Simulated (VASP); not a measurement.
Write the native input for VASP 6.6.1 that does the following.

```
Task                   : single point
Functional             : PBEsol
Potentials or basis    : VASP PAW PBE potentials, release 64 (Ga_d, P)
Cutoff                 : 500 eV
k mesh                 : 4 × 4 × 4
Occupations            : gaussian, width 0.01 eV
Spin                   : no spin polarisation
Dipole correction      : no
Further INCAR settings : ALGO = Normal; EDIFF = 1e-06; NBANDS = 16
```

The structure of GaP (gw) lies in POSCAR:

```
GaP
1.0
   -0.0205754207      2.7260560950      2.7466315157
    2.7260560950     -0.0205754207      2.7466315157
    2.7054806743      2.7054806743      0.0000000000
Ga P
1 1
Direct
   -0.0010095041     -0.0010095041      0.0010095041
    0.2510095041      0.2510095041      0.2489904959
```

One way to write it, as run:

INCAR

```
SYSTEM = GaP
PREC     = Accurate       ! precision mode
ENCUT    = 500            ! plane-wave cutoff, eV
EDIFF    = 1E-6           ! SCF threshold, eV
ISMEAR   = 0              ! smearing method
SIGMA    = 0.01           ! smearing width, eV
LREAL    = .FALSE.        ! projectors in reciprocal space
LASPH    = .TRUE.         ! aspherical terms in the spheres
NELM     = 120            ! most SCF steps
ALGO     = Normal         ! electronic algorithm
ISIF     = 2              ! what is computed and relaxed
LWAVE    = .FALSE.        ! write WAVECAR
LCHARG   = .FALSE.        ! write CHGCAR
GGA      = PS             ! functional
NBANDS   = 16             ! bands
GGA_COMPAT= .FALSE.
```

KPOINTS

```
Automatic mesh
0
G
  4 4 4
  0 0 0
```

Potentials or basis: VASP PAW PBE potentials, release 64 (Ga_d, P).

Command:

```console
$ cat potpaw_PBE.64/Ga_d/POTCAR potpaw_PBE.64/P/POTCAR > POTCAR
$ mpirun -np 1 vasp_std > vasp.out
```

It gave:

* Pressure: -0.9 GPa
* Largest force: 0.007 eV/Å
* Band gap on the k mesh: 1.39 eV, indirect (least direct gap 1.59 eV)

Caveat: the k points lie up to 0.50 Å⁻¹ apart; the PAW data sets were made with another functional, which shifts forces and pressure a little.

It took 7.6 s on 1 thread of AMD EPYC 7R13 Processor (Zen 3) (shared host), peak memory 0.12 GiB.
